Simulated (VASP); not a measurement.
# BaZrO3 (Pm-3m) in VASP: single point with PBEsol

Aim: the single point of BaZrO3 with PBEsol.

Program: VASP 6.6.1. These are calculated values, not measurements. Logs are shortened: lines on timing, memory, paths and dates and some standing lists are left out, and cuts for length are marked.

### Step 1. The cell of the first run

It takes space group Pm-3m (No. 221, cubic). The conventional cell has a = 4.181 Å, b = 4.181 Å, c = 4.181 Å, α = 90.00°, β = 90.00°, γ = 90.00°. Ba (site symmetry m-3m) has 12 O at 2.96 Å and 8 Zr at 3.62 Å within 3.9 Å. Zr (site symmetry m-3m) has 6 O at 2.09 Å within 2.8 Å. O (site symmetry 4/mmm) has 2 Zr at 2.09 Å within 2.8 Å.

### Step 2. Single point, PBEsol

The input, INCAR:

```
  ALGO = Normal
  EDIFF = 1E-6
  ENCUT = 1340
  GGA = PS
  GGA_COMPAT = False
  ISIF = 2
  ISMEAR = 0
  LASPH = True
  LCHARG = False
  LREAL = False
  LWAVE = False
  NBANDS = 28
  NELM = 120
  PREC = Accurate
  SIGMA = 0.02
```

The input, KPOINTS:

```
k-points
0
Gamma
  6 6 6
```

The input, POSCAR:

```
BaZrO3
1.0
    4.1807189684      0.0000000000      0.0000000000
    0.0000000000      4.1807189684      0.0000000000
    0.0000000000      0.0000000000      4.1807189684
Ba Zr O
1 1 3
Direct
    0.0000000000      0.0000000000      0.0000000000
    0.5000000000      0.5000000000      0.5000000000
    0.5000000000      0.5000000000      0.0000000000
    0.0000000000      0.5000000000      0.5000000000
    0.5000000000      0.0000000000      0.5000000000
```

Potentials or basis: VASP PAW PBE potentials, release 64 (Ba_sv, Zr_sv, O_h).

On the command line:

```sh
$ cat potpaw_PBE.64/Ba_sv/POTCAR potpaw_PBE.64/Zr_sv/POTCAR potpaw_PBE.64/O_h/POTCAR > POTCAR
$ mpirun -np 1 vasp_std > vasp.out
```

OUTCAR:

```text
EDIFF = 1E-6
   ENCUT = 1340
   GGA = PS
   ISIF = 2
   ISMEAR = 0
   LASPH = True
   LREAL = False
   NELM = 120
   PREC = Accurate

 ion  position               nearest neighbor table
   1  0.000  0.000  0.000-   3 2.96   4 2.96   5 2.96   4 2.96   5 2.96   3 2.96   4 2.96   4 2.96
                             3 2.96   5 2.96   5 2.96   3 2.96   2 3.62   2 3.62   2 3.62   2 3.62
   2  0.500  0.500  0.500-   3 2.09   4 2.09   5 2.09   3 2.09   5 2.09   4 2.09   1 3.62   1 3.62
                             1 3.62   1 3.62   1 3.62   1 3.62   1 3.62   1 3.62
   3  0.500  0.500  0.000-   2 2.09   2 2.09   1 2.96   1 2.96   1 2.96   1 2.96
   4  0.000  0.500  0.500-   2 2.09   2 2.09   1 2.96   1 2.96   1 2.96   1 2.96
   5  0.500  0.000  0.500-   2 2.09   2 2.09   1 2.96   1 2.96   1 2.96   1 2.96

  LATTYP: Found a simple cubic cell.
 ALAT       =     4.1807189684

  Lattice vectors:

 A1 = (   4.1807189684,   0.0000000000,   0.0000000000)
 A2 = (   0.0000000000,   4.1807189684,   0.0000000000)
 A3 = (   0.0000000000,   0.0000000000,   4.1807189684)

Analysis of symmetry for initial positions (statically):
=====================================================================
 Subroutine PRICEL returns:
 Original cell was already a primitive cell.

 Routine SETGRP: Setting up the symmetry group for a
 simple cubic supercell.

 Subroutine GETGRP returns: Found 48 space group operations
 (whereof 48 operations were pure point group operations)
 out of a pool of 48 trial point group operations.

The static configuration has the point symmetry O_h .

Analysis of symmetry for dynamics (positions and initial velocities):
=====================================================================
 Subroutine PRICEL returns:
 Original cell was already a primitive cell.

 Routine SETGRP: Setting up the symmetry group for a
 simple cubic supercell.

 Subroutine GETGRP returns: Found 48 space group operations
 (whereof 48 operations were pure point group operations)
 out of a pool of 48 trial point group operations.

The dynamic configuration has the point symmetry O_h .

 Subroutine INISYM returns: Found 48 space group operations
 (whereof 48 operations are pure point group operations),
 and found     1 'primitive' translations

----------------------------------------------------------------------------------------

                                     Primitive cell

  volume of cell :      73.0723
[... 90 lines left out ...]
   EDIFF  = 0.1E-05   stopping-criterion for ELM
   LREAL  =      F    real-space projection
   EDIFFG = 0.1E-04   stopping-criterion for IOM
   NSW    =      0    number of steps for IOM
   IBRION =     -1    ionic relax: 0-MD 1-quasi-New 2-CG
   NFREE  =      0    steps in history (QN), initial steepest desc. (CG)
   ISIF   =      2    stress and relaxation
   ISYM   =      2    0-nonsym 1-usesym 2-fastsym
   POTIM  = 0.5000    time-step for ionic-motion
   TEBEG  =    0.0;   TEEND  =   0.0 temperature during run
   PSTRESS=    0.0 pullay stress
   NELECT =      40.0000    total number of electrons
   NUPDOWN=      -1.0000    fix difference up-down
   EMIN   =  10.00;   EMAX   =-10.00  energy-range for DOS
   EFERMI =   0.00;   METHOD = LEGACY
   ISMEAR =     0;   SIGMA  =   0.02  broadening in eV -4-tet -1-fermi 0-gaus
   EFERMI_NEDOS =   21; number of points for ismear=-14 and -15
   IALGO  =     38    algorithm
   IMIX   =      4    mixing-type and parameters
     AMIX     =   0.40;   BMIX     =  1.00
     AMIX_MAG =   1.60;   BMIX_MAG =  1.00
  volume/ion in A,a.u.               =      14.61        98.62
  Fermi-wavevector in a.u.,A,eV,Ry     =   1.339195  2.530712 24.401281  1.793444
  Thomas-Fermi vector in A             =   2.467606
   LORBIT       =      0    0 simple, 1 ext, 2 COOP (PROOUT), +10 PAW based schemes
   GGA     = PS    functional components
   LHFCALC =     F    Hartree Fock is set to
   AEXX    =    0.0000 exact exchange contribution
   IVDW    =     0    specifies the selected vdW correction
   LEPSILON=     F    determine dielectric tensor
   LRPA    =     F    only Hartree local field effects (RPA)
 non-spin polarized calculation
 Gauss-broadening in eV      SIGMA  =   0.02
  energy-cutoff  :     1340.00
  volume of cell :       73.07
 maximum number of plane-waves:      8217
 NGX is ok and might be reduce to    50
   NGX = 25   NGY = 25   NGZ = 25

 number of electron      40.0000000 magnetization

 Free energy of the ion-electron system (eV)
  ---------------------------------------------------
  ext. energy  EPLUGINS =         0.00000000
  ---------------------------------------------------
  free energy    TOTEN  =       -43.64173477 eV

  energy without entropy =      -43.64173477  energy(sigma->0) =      -43.64173477

 E-fermi :   4.2517     XC(G=0): -11.0641

 val. band max:        4.0008009302   @ k =   0.5000   0.5000   0.5000
 cond. band min:       7.1280462863   @ k =   0.0000   0.0000   0.0000
 fundamental gap:      3.1272453561
 Fermi energy:         4.2516629251

 k-point     1 :       0.0000    0.0000    0.0000
  band No.  band energies     occupation
      1     -42.8234      2.00000
      2     -21.2140      2.00000
      3     -21.0446      2.00000
      4     -21.0446      2.00000
      5     -21.0446      2.00000
      6     -12.2970      2.00000
[... 609 lines left out ...]
     27      13.2194      0.00000
     28      13.2194      0.00000

------------------------ aborting loop because EDIFF is reached ----------------------------------------

  FORCE on cell =-STRESS in cart. coord.  units (eV):
  Direction    XX          YY          ZZ          XY          YZ          ZX
  --------------------------------------------------------------------------------------
  -------------------------------------------------------------------------------------
  Total        0.4742414      0.4742414      0.4742414     -0.0000000     -0.0000000     -0.0000000
  in kB       10.3981749     10.3981749     10.3981749     -0.0000000     -0.0000000     -0.0000000
  external PRESSURE =      10.3981749 kB  Pullay stress =       0.0000000 kB

 VOLUME and BASIS-vectors are now :
 -----------------------------------------------------------------------------
  energy-cutoff  :     1340.00
  volume of cell :       73.07
      direct lattice vectors                 reciprocal lattice vectors
     4.180718968  0.000000000  0.000000000     0.239193308  0.000000000  0.000000000
     0.000000000  4.180718968  0.000000000     0.000000000  0.239193308  0.000000000
     0.000000000  0.000000000  4.180718968     0.000000000  0.000000000  0.239193308

 POSITION                                       TOTAL-FORCE (eV/Angst)
 -----------------------------------------------------------------------------------
      0.00000      0.00000      0.00000         0.000000      0.000000      0.000000
      2.09036      2.09036      2.09036         0.000000      0.000000      0.000000
      2.09036      2.09036      0.00000         0.000000      0.000000      0.000000
      0.00000      2.09036      2.09036         0.000000      0.000000      0.000000
      2.09036      0.00000      2.09036         0.000000      0.000000      0.000000
 -----------------------------------------------------------------------------------
    total drift:                                0.000000     -0.000000      0.000000

  FREE ENERGIE OF THE ION-ELECTRON SYSTEM (eV)
  ---------------------------------------------------
  free  energy   TOTEN  =       -43.6417347679 eV

  energy  without entropy=      -43.6417347679  energy(sigma->0) =      -43.64173477
```

Wall time 4.2 min (1 thread of AMD EPYC 7R43 (Zen 3), shared host); peak memory 0.41 GiB.

What came out:

```yaml
Free_energy: -43.6417 eV
Pressure: 1.0 GPa
Band_gap_on_the_k_mesh: 3.13 eV (least direct gap 3.34 eV)
```

Caveat: the PAW data sets were made with another functional, which shifts forces and pressure a little; spin-orbit coupling is left out, which moves the levels of the heavy elements.
